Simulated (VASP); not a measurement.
# Zr3TiB4 (Pm) in VASP: single point with PBE

Aim: the single point of Zr3TiB4 with PBE.

Program: VASP 6.6.1. These are calculated values, not measurements. Logs are shortened: lines on timing, memory, paths and dates and some standing lists are left out, and cuts for length are marked.

**1. The cell of the first run**

The structure is monoclinic, space group Pm (No. 6). The conventional cell has a = 4.958 Å, b = 3.204 Å, c = 6.493 Å, α = 90.00°, β = 91.10°, γ = 90.00°. Zr (site symmetry m) has 7 B at 2.54 to 2.77 Å and 7 Zr at 3.10 to 3.38 Å and 2 Ti at 3.10 Å within 3.4 Å. Zr (site symmetry m) has 7 B at 2.49 to 2.80 Å and 5 Zr at 3.07 to 3.38 Å and 4 Ti at 3.08 Å within 3.4 Å. Zr (site symmetry m) has 7 B at 2.49 to 2.85 Å and 8 Zr at 3.07 to 3.20 Å and 2 Ti at 3.43 to 3.49 Å within 3.5 Å. Within 3.5 Å of Ti (site symmetry m) lie 7 B at 2.36 to 2.99 Å and 8 Zr at 3.08 to 3.49 Å and 2 Ti at 3.20 Å. Within 2.6 Å of B (site symmetry m) lie 2 B at 1.85 Å and 1 Ti at 2.36 Å and 5 Zr at 2.49 to 2.54 Å. Within 2.6 Å of B (site symmetry m) lie 2 B at 1.85 Å and 2 Ti at 2.45 Å and 4 Zr at 2.52 to 2.55 Å. Within 2.6 Å of B (site symmetry m) lie 2 B at 1.86 Å and 2 Ti at 2.43 Å and 4 Zr at 2.51 to 2.58 Å. Within 2.6 Å of B (site symmetry m) lie 2 B at 1.86 Å and 1 Ti at 2.43 Å and 5 Zr at 2.49 to 2.56 Å.

**2. Single point, PBE**

The input, INCAR:

```
PREC     = Accurate       # precision mode
ENCUT    = 520            # plane-wave cutoff, eV
EDIFF    = 1E-6           # SCF threshold, eV
ISMEAR   = 0              # smearing method
SIGMA    = 0.1            # smearing width, eV
LREAL    = False          # projectors in reciprocal space
LASPH    = True           # aspherical terms in the spheres
NELM     = 100            # most SCF steps
ALGO     = Normal         # electronic algorithm
ISIF     = 2              # what is computed and relaxed
LWAVE    = False          # write WAVECAR
LCHARG   = False          # write CHGCAR
GGA      = PE             # functional
NBANDS   = 40             # bands
```

The input, KPOINTS:

```
regular mesh
0
Gamma
  6 10 6
```

The input, POSCAR:

```
Zr3TiB4
1.0
    4.9583410192      0.0000000000      0.0053119402
    0.0000000000      3.2036562828      0.0000000000
   -0.1311179048      0.0000000000      6.4917288791
Zr Ti B
3 1 4
Direct
    0.8763407286      0.5000000000      0.1707469970
    0.6315012058      0.5000000000      0.6816177639
    0.3756717063      0.0000000000      0.3249617755
    0.1352564496      0.0000000000      0.8162684092
    0.5702930543      0.0000000000      0.9712082123
    0.3969986206      0.5000000000      0.0226495880
    0.0958322673      0.5000000000      0.5350536835
    0.9181059674      0.0000000000      0.4774935705
```

Potentials or basis: VASP PAW PBE potentials, release 64 (Zr_sv, Ti_sv, B).

Run with:

```bash
$ cat potpaw_PBE.64/Zr_sv/POTCAR potpaw_PBE.64/Ti_sv/POTCAR potpaw_PBE.64/B/POTCAR > POTCAR
$ mpirun -np 1 vasp_std > vasp.out
```

OUTCAR:

```text
PREC = Accurate
   ENCUT = 520
   EDIFF = 1E-6
   ISMEAR = 0
   LREAL = False
   LASPH = True
   NELM = 100
   ISIF = 2
   GGA = PE

 ion  position               nearest neighbor table
   1  0.876  0.500  0.171-   5 2.54   5 2.54   6 2.55   8 2.56   8 2.56   7 2.58   6 2.77   3 3.10
                             3 3.10   4 3.10   4 3.10   3 3.13   3 3.13   2 3.38   2 3.55
   2  0.632  0.500  0.682-   5 2.49   5 2.49   7 2.51   6 2.52   8 2.53   8 2.53   7 2.80   3 3.07
                             3 3.07   4 3.08   4 3.08   4 3.08   4 3.08   1 3.38   1 3.55
   3  0.376  0.000  0.325-   8 2.49   5 2.51   7 2.53   7 2.53   6 2.54   6 2.54   8 2.85   2 3.07
                             2 3.07   1 3.10   1 3.10   1 3.13   1 3.13
   4  0.135  0.000  0.816-   5 2.36   8 2.43   7 2.43   7 2.43   6 2.45   6 2.45   2 3.08   2 3.08
                             2 3.08   2 3.08   1 3.10   1 3.10
   5  0.570  0.000  0.971-   6 1.85   6 1.85   4 2.36   2 2.49   2 2.49   3 2.51   1 2.54   1 2.54

   6  0.397  0.500  0.023-   5 1.85   5 1.85   4 2.45   4 2.45   2 2.52   3 2.54   3 2.54   1 2.55
                             1 2.77
   7  0.096  0.500  0.535-   8 1.86   8 1.86   4 2.43   4 2.43   2 2.51   3 2.53   3 2.53   1 2.58
                             2 2.80
   8  0.918  0.000  0.477-   7 1.86   7 1.86   4 2.43   3 2.49   2 2.53   2 2.53   1 2.56   1 2.56
                             3 2.85

  LATTYP: Found a simple monoclinic cell.
 ALAT       =     4.9583438646
 B/A-ratio  =     0.6461141805
 C/A-ratio  =     1.3095204892
 COS(beta)  =    -0.0191224614

  Lattice vectors:

 A1 = (   4.9583410192,   0.0000000000,   0.0053119402)
 A2 = (   0.0000000000,   3.2036562828,   0.0000000000)
 A3 = (  -0.1311179048,   0.0000000000,   6.4917288791)

Analysis of symmetry for initial positions (statically):
=====================================================================
 Subroutine PRICEL returns:
 Original cell was already a primitive cell.

 Routine SETGRP: Setting up the symmetry group for a
 simple monoclinic supercell.

 Subroutine GETGRP returns: Found  2 space group operations
 (whereof  2 operations were pure point group operations)
 out of a pool of  4 trial point group operations.

The static configuration has the point symmetry C_1h.

Analysis of symmetry for dynamics (positions and initial velocities):
=====================================================================
 Subroutine PRICEL returns:
 Original cell was already a primitive cell.

 Routine SETGRP: Setting up the symmetry group for a
 simple monoclinic supercell.

 Subroutine GETGRP returns: Found  2 space group operations
 (whereof  2 operations were pure point group operations)
 out of a pool of  4 trial point group operations.

The dynamic configuration has the point symmetry C_1h.

 Subroutine INISYM returns: Found  2 space group operations
 (whereof  2 operations are pure point group operations),
 and found     1 'primitive' translations

----------------------------------------------------------------------------------------

                                     Primitive cell

  volume of cell :     103.1222

  direct lattice vectors                    reciprocal lattice vectors
     4.958341019  0.000000000  0.005311940     0.201675996  0.000000000  0.004073389
     0.000000000  3.203656283  0.000000000     0.000000000  0.312143349  0.000000000
    -0.131117905  0.000000000  6.491728879    -0.000165024  0.000000000  0.154038836

  length of vectors
     4.958343865  3.203656283  6.493052883     0.201717128  0.312143349  0.154038925

  position of ions in fractional coordinates (direct lattice)
     0.876340729  0.500000000  0.170746997
     0.631501206  0.500000000  0.681617764
     0.375671706  0.000000000  0.324961776
     0.135256450  0.000000000  0.816268409
     0.570293054  0.000000000  0.971208212
     0.396998621  0.500000000  0.022649588
     0.095832267  0.500000000  0.535053684
     0.918105967  0.000000000  0.477493571

  ion indices of the primitive-cell ions
   primitive index   ion index
                 1           1
                 2           2
                 3           3
                 4           4
                 5           5
                 6           6
                 7           7
                 8           8

----------------------------------------------------------------------------------------

 KPOINTS: regular mesh

Automatic generation of k-mesh.
 Grid dimensions read from file:
 generate k-points for:    6   10    6

 Generating k-lattice:

  Cartesian coordinates                     Fractional coordinates (reciprocal lattice)
     0.033612666  0.000000000  0.000678898     0.166666667  0.000000000  0.000000000
     0.000000000  0.031214335  0.000000000     0.000000000  0.100000000  0.000000000
    -0.000027504  0.000000000  0.025673139     0.000000000  0.000000000  0.166666667

  Length of vectors
     0.033619521  0.031214335  0.025673154

  Shift w.r.t. Gamma in fractional coordinates (k-lattice)
     0.000000000  0.000000000  0.000000000

 Subroutine IBZKPT returns following result:
 ===========================================

 Found    120 irreducible k-points:

 Following reciprocal coordinates:
            Coordinates               Weight
  0.000000  0.000000  0.000000      1.000000
  0.166667  0.000000 -0.000000      2.000000
  0.333333  0.000000  0.000000      2.000000
  0.500000  0.000000 -0.000000      1.000000
  0.000000  0.100000  0.000000      2.000000
  0.166667  0.100000 -0.000000      4.000000
[... 16 lines left out ...]
  0.333333  0.500000  0.000000      2.000000
  0.500000  0.500000 -0.000000      1.000000
 [... further k-points ...]
   k-points           NKPTS =    120   k-points in BZ     NKDIM =    120   number of bands    NBANDS=     40
   number of dos      NEDOS =    301   number of ions     NIONS =      8
   total plane-waves  NPLWV =  46080
   dimension x,y,z NGX =    40 NGY =   24 NGZ =   48
   dimension x,y,z NGXF=    80 NGYF=   48 NGZF=   96
   ions per type =               3   1   4
   NGX,Y,Z   is equivalent  to a cutoff of  13.41, 12.45, 12.29 a.u.
   NGXF,Y,Z  is equivalent  to a cutoff of  26.82, 24.91, 24.58 a.u.
 SYSTEM =  unknown system
   PREC   = accura    normal or accurate (medium, high low for compatibility)
   ISTART =      0    job   : 0-new  1-cont  2-samecut
   ICHARG =      2    charge: 1-file 2-atom 10-const
   ISPIN  =      1    spin polarized calculation?
   LNONCOLLINEAR =      F non collinear calculations
   LSORBIT =      F    spin-orbit coupling
   LASPH  =      T    aspherical Exc in radial PAW
   ENCUT  =  520.0 eV  38.22 Ry    6.18 a.u.   9.22  5.96 12.07*2*pi/ulx,y,z
   NELM   =    100;   NELMIN=  2; NELMDL= -5     # of ELM steps
   EDIFF  = 0.1E-05   stopping-criterion for ELM
   LREAL  =      F    real-space projection
   EDIFFG = 0.1E-04   stopping-criterion for IOM
   NSW    =      0    number of steps for IOM
   IBRION =     -1    ionic relax: 0-MD 1-quasi-New 2-CG
   NFREE  =      0    steps in history (QN), initial steepest desc. (CG)
   ISIF   =      2    stress and relaxation
   ISYM   =      2    0-nonsym 1-usesym 2-fastsym
   POTIM  = 0.5000    time-step for ionic-motion
   TEBEG  =    0.0;   TEEND  =   0.0 temperature during run
   PSTRESS=    0.0 pullay stress
   NELECT =      60.0000    total number of electrons
   NUPDOWN=      -1.0000    fix difference up-down
   EMIN   =  10.00;   EMAX   =-10.00  energy-range for DOS
   EFERMI =   0.00;   METHOD = LEGACY
   ISMEAR =     0;   SIGMA  =   0.10  broadening in eV -4-tet -1-fermi 0-gaus
   EFERMI_NEDOS =   21; number of points for ismear=-14 and -15
   IALGO  =     38    algorithm
   IMIX   =      4    mixing-type and parameters
     AMIX     =   0.40;   BMIX     =  1.00
     AMIX_MAG =   1.60;   BMIX_MAG =  1.00
  volume/ion in A,a.u.               =      12.89        86.99
  Fermi-wavevector in a.u.,A,eV,Ry     =   1.366704  2.582697 25.414058  1.867881
  Thomas-Fermi vector in A             =   2.492821
   LORBIT       =      0    0 simple, 1 ext, 2 COOP (PROOUT), +10 PAW based schemes
   GGA     = PE    functional components
   LHFCALC =     F    Hartree Fock is set to
   AEXX    =    0.0000 exact exchange contribution
   IVDW    =     0    specifies the selected vdW correction
   LEPSILON=     F    determine dielectric tensor
   LRPA    =     F    only Hartree local field effects (RPA)
 non-spin polarized calculation
 Gauss-broadening in eV      SIGMA  =   0.10
  energy-cutoff  :      520.00
  volume of cell :      103.12
 maximum number of plane-waves:      2804
 NGX is ok and might be reduce to    40
   NGX = 19   NGY = 11   NGZ = 25

 number of electron      59.9999997 magnetization

 Free energy of the ion-electron system (eV)
  ---------------------------------------------------
  ext. energy  EPLUGINS =         0.00000000
  ---------------------------------------------------
  free energy    TOTEN  =       -65.79855717 eV

  energy without entropy =      -65.76955570  energy(sigma->0) =      -65.78405644

 E-fermi :   8.9578     XC(G=0): -11.9645

 val. band max:        8.9529851661   @ k =   0.1667   0.2000   0.3333
 cond. band min:       8.9586435713   @ k =  -0.3333   0.3000   0.3333
 fundamental gap:      0.0056584052
 Fermi energy:         8.9578218906

 k-point     1 :       0.0000    0.0000    0.0000
  band No.  band energies     occupation
      1     -47.5549      2.00000
      2     -39.0708      2.00000
      3     -38.9282      2.00000
      4     -38.8511      2.00000
      5     -23.8432      2.00000
      6     -23.8232      2.00000
[... 32 lines left out ...]
     39      13.0614      0.00000
     40      13.4338      0.00000

 k-point     2 :       0.1667    0.0000   -0.0000
  band No.  band energies     occupation
      1     -47.5549      2.00000
      2     -39.0644      2.00000
      3     -38.9314      2.00000
      4     -38.8546      2.00000
      5     -23.8422      2.00000
      6     -23.8232      2.00000
[... 32 lines left out ...]
     39      13.0437      0.00000
     40      13.2210      0.00000

 k-point     3 :       0.3333    0.0000    0.0000
  band No.  band energies     occupation
      1     -47.5549      2.00000
      2     -39.0498      2.00000
      3     -38.9399      2.00000
      4     -38.8613      2.00000
      5     -23.8402      2.00000
      6     -23.8233      2.00000
[... 32 lines left out ...]
     39      12.7633      0.00000
     40      13.1540      0.00000

 k-point     4 :       0.5000    0.0000   -0.0000
  band No.  band energies     occupation
      1     -47.5548      2.00000
      2     -39.0411      2.00000
      3     -38.9458      2.00000
      4     -38.8645      2.00000
      5     -23.8392      2.00000
      6     -23.8233      2.00000
[... 32 lines left out ...]
     39      12.7012      0.00000
     40      13.1015      0.00000
[... 772 lines left out ...]
     39      13.9599      0.00000
     40      14.3671      0.00000

 k-point    23 :       0.3333    0.5000    0.0000
  band No.  band energies     occupation
      1     -47.5421      2.00000
      2     -38.9918      2.00000
      3     -38.8638      2.00000
      4     -38.8467      2.00000
      5     -23.8609      2.00000
      6     -23.8253      2.00000
[... 32 lines left out ...]
     39      14.0410      0.00000
     40      14.2485      0.00000

 k-point    24 :       0.5000    0.5000   -0.0000
  band No.  band energies     occupation
      1     -47.5421      2.00000
      2     -38.9918      2.00000
      3     -38.8638      2.00000
      4     -38.8467      2.00000
      5     -23.8617      2.00000
      6     -23.8261      2.00000
[... 32 lines left out ...]
     39      14.0890      0.00000
     40      14.2627      0.00000

 [... further k-points ...]
[... 5 lines left out ...]
  --------------------------------------------------------------------------------------
  -------------------------------------------------------------------------------------
  Total        0.0451183      0.0439884      0.0750421      0.0000000      0.0000000      0.0007219
  in kB        0.7009891      0.6834344      1.1659052      0.0000000      0.0000000      0.0112167
  external PRESSURE =       0.8501096 kB  Pullay stress =       0.0000000 kB

 VOLUME and BASIS-vectors are now :
 -----------------------------------------------------------------------------
  energy-cutoff  :      520.00
  volume of cell :      103.12
      direct lattice vectors                 reciprocal lattice vectors
     4.958341019  0.000000000  0.005311940     0.201675996  0.000000000  0.004073389
     0.000000000  3.203656283  0.000000000     0.000000000  0.312143349  0.000000000
    -0.131117905  0.000000000  6.491728879    -0.000165024  0.000000000  0.154038836

 POSITION                                       TOTAL-FORCE (eV/Angst)
 -----------------------------------------------------------------------------------
      4.32281      1.60183      1.11310         0.007226      0.000000     -0.003826
      3.04183      1.60183      4.42823        -0.005144      0.000000     -0.000569
      1.82010      0.00000      2.11156         0.004657      0.000000      0.001070
      0.56362      0.00000      5.29971        -0.006662      0.000000      0.002294
      2.70036      0.00000      6.30785        -0.000309      0.000000      0.001289
      1.96548      1.60183      0.14914        -0.000897      0.000000      0.000764
      0.40501      1.60183      3.47393         0.000451      0.000000     -0.000369
      4.48967      0.00000      3.10464         0.000677      0.000000     -0.000653
 -----------------------------------------------------------------------------------
    total drift:                               -0.000765     -0.000000      0.000322

  FREE ENERGIE OF THE ION-ELECTRON SYSTEM (eV)
  ---------------------------------------------------
  free  energy   TOTEN  =       -65.7985571681 eV

  energy  without entropy=      -65.7695557024  energy(sigma->0) =      -65.78405644
```

Run time: 3.8 min. Hardware: 1 thread of Intel Xeon 6975P-C (Granite Rapids), shared host; peak memory 0.51 GiB.

Results:

- Free energy: -65.7986 eV
- Pressure: 0.1 GPa
- Largest force: 0.008 eV/Å
- Band gap on the k mesh: zero (bands 30 and 31 overlap by 1.55 eV)

Forces in eV/Å, atoms in the order of the input:
```
Zr   0.007  0.000 -0.004
Zr  -0.005  0.000 -0.001
Zr   0.005  0.000  0.001
Ti  -0.007  0.000  0.002
B    0.000  0.000  0.001
B   -0.001  0.000  0.001
B    0.000  0.000  0.000
B    0.001  0.000 -0.001
```
